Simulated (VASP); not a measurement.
# GaN (P6_3/mmc) in VASP: settings compared

Aim: see how the results for GaN move with the level of theory and the settings. Levels: LDA, PBEsol, PBE. Tasks: single point.

Program: VASP 6.6.1. These are calculated values, not measurements. Logs are shortened: lines on timing, memory, paths and dates and some standing lists are left out, and cuts for length are marked.

### 1 The cell of the first run

It takes space group P6_3/mmc (No. 194, hexagonal). The conventional cell has a = 2.942 Å, b = 2.942 Å, c = 4.993 Å, α = 90.00°, β = 90.00°, γ = 120.00°. Within 2.8 Å of Ga (site symmetry -3m) lie 6 N at 2.11 Å and 2 Ga at 2.50 Å. Within 2.8 Å of N (site symmetry -6m2) lie 6 Ga at 2.11 Å.

### 2 Single point, LDA

Input file INCAR:

```
SYSTEM = GaN
PREC = Accurate
ENCUT = 520
EDIFF = 1E-7
ISMEAR = -1
SIGMA = 0.02
LREAL = .False.
LASPH = .True.
NELM = 80
ALGO = Normal
ISIF = 2
LWAVE = .False.
LCHARG = .False.
GGA = CA
NBANDS = 26
```

Input file KPOINTS:

```
regular mesh
0
Gamma
  12 12 4
  0 0 0
```

Input file POSCAR:

```
GaN
1.0
    2.9418581650      0.0000000000      0.0000000000
   -1.4709290825      2.5477239052      0.0000000000
    0.0000000000      0.0000000000      4.9925710836
Ga N
2 2
Direct
    0.0000000000      0.0000000000      0.0000000000
    0.0000000000      0.0000000000      0.5000000000
    0.3333333333      0.6666666667      0.2500000000
    0.6666666667      0.3333333333      0.7500000000
```

Potentials or basis: VASP PAW LDA potentials, release 64 (Ga_d, N).

Command:

```bash
$ cat potpaw_LDA.64/Ga_d/POTCAR potpaw_LDA.64/N/POTCAR > POTCAR
$ mpirun -np 1 vasp_std > vasp.out
```

OUTCAR:

```text
SYSTEM = GaN
   PREC = Accurate
   ENCUT = 520
   EDIFF = 1E-7
   ISMEAR = -1
   LREAL = .False.
   LASPH = .True.
   NELM = 80
   ISIF = 2
   GGA = CA

 ion  position               nearest neighbor table
   1  0.000  0.000  0.000-   3 2.11   4 2.11   3 2.11   4 2.11   4 2.11   3 2.11   2 2.50   2 2.50

   2  0.000  0.000  0.500-   3 2.11   4 2.11   3 2.11   4 2.11   4 2.11   3 2.11   1 2.50   1 2.50

   3  0.333  0.667  0.250-   1 2.11   2 2.11   1 2.11   2 2.11   1 2.11   2 2.11
   4  0.667  0.333  0.750-   1 2.11   2 2.11   1 2.11   2 2.11   1 2.11   2 2.11

  LATTYP: Found a hexagonal cell.
 ALAT       =     2.9418581650
 C/A-ratio  =     1.6970808256

  Lattice vectors:

 A1 = (   2.9418581650,   0.0000000000,   0.0000000000)
 A2 = (  -1.4709290825,   2.5477239052,   0.0000000000)
 A3 = (   0.0000000000,   0.0000000000,   4.9925710836)

Analysis of symmetry for initial positions (statically):
=====================================================================
 Subroutine PRICEL returns:
 Original cell was already a primitive cell.

 Routine SETGRP: Setting up the symmetry group for a
 hexagonal supercell.

 Subroutine GETGRP returns: Found 24 space group operations
 (whereof 12 operations were pure point group operations)
 out of a pool of 24 trial point group operations.

The static configuration has the point symmetry D_3d.
 The point group associated with its full space group is D_6h.

Analysis of symmetry for dynamics (positions and initial velocities):
=====================================================================
 Subroutine PRICEL returns:
 Original cell was already a primitive cell.

 Routine SETGRP: Setting up the symmetry group for a
 hexagonal supercell.

 Subroutine GETGRP returns: Found 24 space group operations
 (whereof 12 operations were pure point group operations)
 out of a pool of 24 trial point group operations.

The dynamic configuration has the point symmetry D_3d.
 The point group associated with its full space group is D_6h.

 Subroutine INISYM returns: Found 24 space group operations
 (whereof 12 operations are pure point group operations),
 and found     1 'primitive' translations

----------------------------------------------------------------------------------------

                                     Primitive cell
[... 92 lines left out ...]
   LASPH  =      T    aspherical Exc in radial PAW
   ENCUT  =  520.0 eV  38.22 Ry    6.18 a.u.   5.47  5.47  9.28*2*pi/ulx,y,z
   NELM   =     80;   NELMIN=  2; NELMDL= -5     # of ELM steps
   EDIFF  = 0.1E-06   stopping-criterion for ELM
   LREAL  =      F    real-space projection
   EDIFFG = 0.1E-05   stopping-criterion for IOM
   NSW    =      0    number of steps for IOM
   IBRION =     -1    ionic relax: 0-MD 1-quasi-New 2-CG
   NFREE  =      0    steps in history (QN), initial steepest desc. (CG)
   ISIF   =      2    stress and relaxation
   ISYM   =      2    0-nonsym 1-usesym 2-fastsym
   POTIM  = 0.5000    time-step for ionic-motion
   TEBEG  =    0.0;   TEEND  =   0.0 temperature during run
   PSTRESS=    0.0 pullay stress
   NELECT =      36.0000    total number of electrons
   NUPDOWN=      -1.0000    fix difference up-down
   EMIN   =  10.00;   EMAX   =-10.00  energy-range for DOS
   EFERMI =   0.00;   METHOD = LEGACY
   ISMEAR =    -1;   SIGMA  =   0.02  broadening in eV -4-tet -1-fermi 0-gaus
   EFERMI_NEDOS =   21; number of points for ismear=-14 and -15
   IALGO  =     38    algorithm
   IMIX   =      4    mixing-type and parameters
     AMIX     =   0.40;   BMIX     =  1.00
     AMIX_MAG =   1.60;   BMIX_MAG =  1.00
  volume/ion in A,a.u.               =       9.35        63.13
  Fermi-wavevector in a.u.,A,eV,Ry     =   1.616130  3.054042 35.536720  2.611875
  Thomas-Fermi vector in A             =   2.710766
   LORBIT       =      0    0 simple, 1 ext, 2 COOP (PROOUT), +10 PAW based schemes
   GGA     = CA    functional components
   LHFCALC =     F    Hartree Fock is set to
   AEXX    =    0.0000 exact exchange contribution
   IVDW    =     0    specifies the selected vdW correction
   LEPSILON=     F    determine dielectric tensor
   LRPA    =     F    only Hartree local field effects (RPA)
 non-spin polarized calculation
  energy-cutoff  :      520.00
  volume of cell :       37.42
 maximum number of plane-waves:      1039
 NGX is ok and might be reduce to    24

 number of electron      36.0000008 magnetization

 Free energy of the ion-electron system (eV)
  ---------------------------------------------------
  ext. energy  EPLUGINS =         0.00000000
  ---------------------------------------------------
  free energy    TOTEN  =       -25.59747828 eV

  energy without entropy =      -25.59747828  energy(sigma->0) =      -25.59747828

 E-fermi :   8.3384     XC(G=0): -13.5018

 val. band max:        7.8948606984   @ k =   0.1667   0.0000   0.0000
 cond. band min:       9.1312247350   @ k =   0.3333   0.3333   0.0000
 fundamental gap:      1.2363640365
 Fermi energy:         8.3384186286

 k-point     1 :       0.0000    0.0000    0.0000
  band No.  band energies     occupation
      1      -9.5763      2.00000
      2      -6.8709      2.00000
      3      -6.6010      2.00000
      4      -6.6010      2.00000
      5      -6.4646      2.00000
      6      -6.4187      2.00000
[... 685 lines left out ...]
     25      18.7097      0.00000
     26      20.9152      0.00000

 [... further k-points ...]

------------------------ aborting loop because EDIFF is reached ----------------------------------------

  FORCE on cell =-STRESS in cart. coord.  units (eV):
  Direction    XX          YY          ZZ          XY          YZ          ZX
  --------------------------------------------------------------------------------------
  -------------------------------------------------------------------------------------
  Total        0.3060846      0.3060846      0.3405572      0.0000000     -0.0000000      0.0000000
  in kB       13.1055042     13.1055042     14.5815041      0.0000000     -0.0000000      0.0000000
  external PRESSURE =      13.5975042 kB  Pullay stress =       0.0000000 kB

 VOLUME and BASIS-vectors are now :
 -----------------------------------------------------------------------------
  energy-cutoff  :      520.00
  volume of cell :       37.42
      direct lattice vectors                 reciprocal lattice vectors
     2.941858165  0.000000000  0.000000000     0.339921214  0.196253605  0.000000000
    -1.470929083  2.547723905  0.000000000     0.000000000  0.392507209  0.000000000
     0.000000000  0.000000000  4.992571084     0.000000000  0.000000000  0.200297599

 POSITION                                       TOTAL-FORCE (eV/Angst)
 -----------------------------------------------------------------------------------
      0.00000      0.00000      0.00000         0.000000      0.000000      0.000000
      0.00000      0.00000      2.49629         0.000000      0.000000      0.000000
     -0.00000      1.69848      1.24814         0.000000     -0.000000     -0.000000
      1.47093      0.84924      3.74443        -0.000000      0.000000      0.000000
 -----------------------------------------------------------------------------------
    total drift:                               -0.000000      0.000000      0.000000

  FREE ENERGIE OF THE ION-ELECTRON SYSTEM (eV)
  ---------------------------------------------------
  free  energy   TOTEN  =       -25.5974782758 eV

  energy  without entropy=      -25.5974782758  energy(sigma->0) =      -25.59747828
```

OSZICAR:

```text
N       E                     dE             d eps       ncg     rms          rms(c)
DAV:   1     0.245472680349E+03    0.24547E+03   -0.17637E+04  3532   0.267E+03
[... 12 lines left out ...]
DAV:  14    -0.255977085270E+02   -0.22281E-03   -0.41407E-04  4144   0.178E-01    0.298E-01
DAV:  15    -0.255977591608E+02   -0.50634E-04   -0.50791E-05  3610   0.440E-02    0.335E-01
DAV:  16    -0.255975771197E+02    0.18204E-03   -0.11921E-04  4098   0.964E-02    0.212E-01
DAV:  17    -0.255974872667E+02    0.89853E-04   -0.15678E-04  4596   0.968E-02    0.694E-02
DAV:  18    -0.255974788799E+02    0.83868E-05   -0.22377E-05  4264   0.355E-02    0.186E-02
DAV:  19    -0.255974782063E+02    0.67358E-06   -0.45049E-06  4176   0.170E-02    0.309E-03
DAV:  20    -0.255974782758E+02   -0.69464E-07   -0.32671E-07  2956   0.390E-03
   1 F= -.25597478E+02 E0= -.25597478E+02  d E =-.292750E-11
```

stdout:

```text
POSCAR found type information on POSCAR GaN
 POSCAR found :  2 types and       4 ions
 scaLAPACK will be used
 LDA part: xc-table for (Slater(with rela. corr.)+CA(PZ))
 , standard interpolation
 POSCAR, INCAR and KPOINTS ok, starting setup
 FFT: planning ... GRIDC
 FFT: planning ... GRID_SOFT
 FFT: planning ... GRID
 WAVECAR not read
 entering main loop
```

Run time: 68 s. Hardware: 1 thread of Intel Xeon Platinum 8488C (Sapphire Rapids), shared host; peak memory 0.17 GiB.

Results:

| Quantity | Value |
| --- | --- |
| Free energy | -25.5975 eV |
| Pressure | 1.4 GPa |
| Band gap on the k mesh | 1.24 eV (least direct gap 2.12 eV) |

Levels at points of the mesh, in eV from the valence-band top:
```csv
k point,band 14,band 15,band 16,band 17,band 18,band 19,band 20,band 21,band 22,band 23
"(0.00, 0.00, 0.00)",-0.99,-0.60,-0.60,-0.11,-0.11,2.01,4.71,9.39,10.41,10.41
"(0.50, 0.00, 0.00)",-6.37,-5.24,-3.00,-2.93,-0.25,3.67,5.06,5.23,8.86,9.36
"(0.00, 0.00, 0.50)",-5.27,-0.32,-0.32,-0.32,-0.32,4.59,4.59,9.29,9.29,11.05
"(0.50, 0.00, 0.50)",-8.06,-2.26,-2.26,-1.81,-1.81,3.02,3.02,7.99,7.99,10.30
```

### 3 Single point, PBEsol

This run uses another cell than the first one, of 9.62 Å³/atom.

Input file INCAR:

```
SYSTEM = GaN
PREC = Accurate
ENCUT = 520
EDIFF = 1E-6
ISMEAR = -1
SIGMA = 0.02
LREAL = .FALSE.
LASPH = .TRUE.
NELM = 80
ALGO = Normal
ISIF = 2
LWAVE = .FALSE.
LCHARG = .FALSE.
GGA = PS
NBANDS = 26
```

Input file KPOINTS:

```
regular mesh
0
G
  12 12 4
  0 0 0
```

Input file POSCAR:

```
GaN
1.0
    2.9687212191      0.0000000000      0.0000000000
   -1.4843606096      2.5709879925      0.0000000000
    0.0000000000      0.0000000000      5.0410901032
Ga N
2 2
Direct
    0.0000000000      0.0000000000      0.0000000000
    0.0000000000      0.0000000000      0.5000000000
    0.3333333333      0.6666666667      0.2500000000
    0.6666666667      0.3333333333      0.7500000000
```

Potentials or basis: VASP PAW PBE potentials, release 64 (Ga_d, N).

Command:

```bash
$ cat potpaw_PBE.64/Ga_d/POTCAR potpaw_PBE.64/N/POTCAR > POTCAR
$ mpirun -np 1 vasp_std > vasp.out
```

Run time: 48 s. Hardware: 1 thread of Intel Xeon Platinum 8488C (Sapphire Rapids), shared host; peak memory 0.19 GiB.

The run converged. Its results:

```
Free energy            : -23.9722 eV
Pressure               : 0.4 GPa
Band gap on the k mesh : 1.20 eV (least direct gap 1.73 eV)
```

Levels at points of the mesh, in eV from the valence-band top:
```tsv
k point	band 16	band 17	band 18	band 19	band 20	band 21
(0.00, 0.00, 0.00)	-0.57	-0.11	-0.11	1.62	4.52	9.18
(0.50, 0.00, 0.00)	-2.91	-2.89	-0.25	3.58	4.88	5.11
(0.00, 0.00, 0.50)	-0.31	-0.31	-0.31	4.31	4.31	9.15
(0.50, 0.00, 0.50)	-2.24	-1.76	-1.76	2.91	2.91	7.89
```

Caveat: the PAW data sets were made with another functional, which shifts forces and pressure a little.

### 4 Single point, PBE

This run uses another cell than the first one, of 9.59 Å³/atom.

Input file INCAR:

```
SYSTEM = GaN
  PREC = Accurate
  ENCUT = 520
  EDIFF = 1E-6
  ISMEAR = -1
  SIGMA = 0.02
  LREAL = .False.
  LASPH = .True.
  NELM = 100
  ALGO = Normal
  ISIF = 2
  LWAVE = .False.
  LCHARG = .False.
  GGA = PE
  NBANDS = 26
```

Input file KPOINTS:

```
Automatic mesh
0
Gamma
  12 12 6
  0 0 0
```

Input file POSCAR:

```
GaN
1.0
    2.9672035366      0.0000000000      0.0000000000
   -1.4836017683      2.5696736409      0.0000000000
    0.0000000000      0.0000000000      5.0329255204
Ga N
2 2
Direct
    0.0000000000      0.0000000000      0.0000000000
    0.0000000000      0.0000000000      0.5000000000
    0.3333333333      0.6666666667      0.2500000000
    0.6666666667      0.3333333333      0.7500000000
```

Potentials or basis: VASP PAW PBE potentials, release 64 (Ga_d, N).

Command:

```bash
$ cat potpaw_PBE.64/Ga_d/POTCAR potpaw_PBE.64/N/POTCAR > POTCAR
$ mpirun -np 1 vasp_std > vasp.out
```

OUTCAR:

```text
SYSTEM = GaN
   PREC = Accurate
   ENCUT = 520
   EDIFF = 1E-6
   ISMEAR = -1
   LREAL = .False.
   LASPH = .True.
   NELM = 100
   ISIF = 2
   GGA = PE

 ion  position               nearest neighbor table
   1  0.000  0.000  0.000-   3 2.13   4 2.13   4 2.13   3 2.13   4 2.13   3 2.13   2 2.52   2 2.52

   2  0.000  0.000  0.500-   3 2.13   4 2.13   4 2.13   3 2.13   4 2.13   3 2.13   1 2.52   1 2.52

   3  0.333  0.667  0.250-   1 2.13   2 2.13   1 2.13   2 2.13   1 2.13   2 2.13
   4  0.667  0.333  0.750-   1 2.13   2 2.13   1 2.13   2 2.13   1 2.13   2 2.13

  LATTYP: Found a hexagonal cell.
 ALAT       =     2.9672035366
 C/A-ratio  =     1.6961847943

  Lattice vectors:

 A1 = (   2.9672035366,   0.0000000000,   0.0000000000)
 A2 = (  -1.4836017683,   2.5696736409,   0.0000000000)
 A3 = (   0.0000000000,   0.0000000000,   5.0329255204)

Analysis of symmetry for initial positions (statically):
=====================================================================
 Subroutine PRICEL returns:
 Original cell was already a primitive cell.

 Routine SETGRP: Setting up the symmetry group for a
 hexagonal supercell.

[... 172 lines left out ...]
 E-fermi :   8.2492     XC(G=0): -12.9487

 val. band max:        7.7893578082   @ k =   0.1667   0.0000   0.0000
 cond. band min:       9.1127314259   @ k =   0.3333   0.3333   0.0000
 fundamental gap:      1.3233736178
 Fermi energy:         8.2492115537

 k-point     1 :       0.0000    0.0000    0.0000
  band No.  band energies     occupation
      1      -9.5225      2.00000
      2      -6.8351      2.00000
      3      -6.6158      2.00000
      4      -6.5845      2.00000
      5      -6.5845      2.00000
      6      -6.4147      2.00000
[... 685 lines left out ...]
     25      18.5171      0.00000
     26      21.0010      0.00000

 [... further k-points ...]

------------------------ aborting loop because EDIFF is reached ----------------------------------------

  FORCE on cell =-STRESS in cart. coord.  units (eV):
  Direction    XX          YY          ZZ          XY          YZ          ZX
  --------------------------------------------------------------------------------------
  -------------------------------------------------------------------------------------
  Total        2.0438911      2.0438911      2.3785866      0.0000000      0.0000000     -0.0000000
  in kB       85.3340806     85.3340806     99.3078846      0.0000000      0.0000000     -0.0000000
  external PRESSURE =      89.9920153 kB  Pullay stress =       0.0000000 kB

 VOLUME and BASIS-vectors are now :
 -----------------------------------------------------------------------------
  energy-cutoff  :      520.00
  volume of cell :       38.37
      direct lattice vectors                 reciprocal lattice vectors
     2.967203537  0.000000000  0.000000000     0.337017662  0.194577238  0.000000000
    -1.483601768  2.569673641  0.000000000     0.000000000  0.389154476  0.000000000
     0.000000000  0.000000000  5.032925520     0.000000000  0.000000000  0.198691595

 POSITION                                       TOTAL-FORCE (eV/Angst)
 -----------------------------------------------------------------------------------
      0.00000      0.00000      0.00000        -0.000000     -0.000000     -0.000000
      0.00000      0.00000      2.51646        -0.000000     -0.000000     -0.000000
     -0.00000      1.71312      1.25823         0.000000     -0.000000     -0.000000
      1.48360      0.85656      3.77469         0.000000      0.000000      0.000000
 -----------------------------------------------------------------------------------
    total drift:                               -0.000000      0.000000      0.000000

  FREE ENERGIE OF THE ION-ELECTRON SYSTEM (eV)
  ---------------------------------------------------
  free  energy   TOTEN  =       -21.8518216593 eV

  energy  without entropy=      -21.8518216593  energy(sigma->0) =      -21.85182166
```

Wall time 75 s (1 thread of Intel Xeon Platinum 8488C (Sapphire Rapids), shared host); peak memory 0.2 GiB.

Results:

| Quantity | Value |
| --- | --- |
| Free energy | -21.8518 eV |
| Pressure | 9.0 GPa |
| Band gap on the k mesh | 1.32 eV (least direct gap 1.77 eV) |

Levels at points of the mesh, in eV from the valence-band top:
| k point | band 14 | band 15 | band 16 | band 17 | band 18 | band 19 | band 20 | band 21 | band 22 | band 23 |
| --- | --- | --- | --- | --- | --- | --- | --- | --- | --- | --- |
| (0.00, 0.00, 0.00) | -0.93 | -0.56 | -0.56 | -0.11 | -0.11 | 1.66 | 4.61 | 9.25 | 10.44 | 10.44 |
| (0.50, 0.00, 0.00) | -6.15 | -5.03 | -2.88 | -2.83 | -0.25 | 3.66 | 5.00 | 5.21 | 8.93 | 9.36 |
| (0.00, 0.00, 0.50) | -5.19 | -0.31 | -0.31 | -0.31 | -0.31 | 4.36 | 4.36 | 9.27 | 9.27 | 11.06 |
| (0.50, 0.00, 0.50) | -7.81 | -2.21 | -2.21 | -1.74 | -1.74 | 3.01 | 3.01 | 8.04 | 8.04 | 10.20 |

Caveat: the cell stands under pressure.

(Part 1 of 2 ends here.)
